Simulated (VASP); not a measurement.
A run of VASP 6.6.1:

INCAR

```
ALGO = Normal ; EDIFF = 1E-6
ENCUT = 520 ; GGA = PS
ISIF = 2 ; ISMEAR = -1
LASPH = True ; LCHARG = False
LREAL = False ; LWAVE = False
NBANDS = 24 ; NELM = 60
PREC = Accurate ; SIGMA = 0.05
```

File KPOINTS:

```
k-points
0
Gamma
  12 12 12
```

POSCAR

```
LiGa
1.0
    0.0000000000      3.0536550000      3.0845000000
    3.0536550000      0.0000000000      3.0845000000
    3.0536550000      3.0536550000      0.0000000000
Li Ga
2 2
Direct
    0.0000000000      0.0000000000      0.0000000000
    0.2500000000      0.2500000000      0.2500000000
    0.5000000000      0.5000000000      0.5000000000
    0.7500000000      0.7500000000      0.7500000000
```

Potentials or basis: VASP PAW PBE potentials, release 64 (Li_sv, Ga_d).

Command:

```sh
$ cat potpaw_PBE.64/Li_sv/POTCAR potpaw_PBE.64/Ga_d/POTCAR > POTCAR
$ mpirun -np 1 vasp_std > vasp.out
```

Hardware: 1 thread of AMD EPYC 9R45 96-Core Processor (Zen 5) (shared host).

Task: Estimate the wall time of this run.

Result: Run time: 87 s on 1 thread of AMD EPYC 9R45 96-Core Processor (Zen 5), with other jobs on the host, peak memory 0.28 GiB. Counts: scf iterations 11, k points 163.
